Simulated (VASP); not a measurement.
Ti3S, 4 atoms in the cell. The cell holds a slab with vacuum, 4 atoms: a = 2.908 Å, b = 2.908 Å, c = 19.306 Å, α = 90.00°, β = 90.00°, γ = 90.00°. 

| Item | Value |
| --- | --- |
| Program | VASP 6.6.1 |
| Task | single point |
| Functional | PBE |
| Potentials or basis | VASP PAW PBE potentials, release 64 (Ti_sv, S) |
| Cutoff | 400 eV |
| k mesh | 9 × 9 × 1 |
| Occupations | gaussian, width 0.1 eV |
| Spin | no spin polarisation |
| Dipole correction | yes |
| Further INCAR settings | ALGO = Normal; EDIFF = 1e-06; NBANDS = 29; NELMDL = -8 |

Potentials or basis: VASP PAW PBE potentials, release 64 (Ti_sv, S).

Command:

```sh
$ cat potpaw_PBE.64/Ti_sv/POTCAR potpaw_PBE.64/S/POTCAR > POTCAR
$ mpirun -np 1 vasp_std > vasp.out
```

Hardware: 1 thread of Intel Xeon 8481C (shared host).

Problem. Estimate the wall time of this run.

Solution. Run time: 99 s on 1 thread of Intel Xeon 8481C, with other jobs on the host, peak memory 0.25 GiB. Counts: scf iterations 31, k points 25.
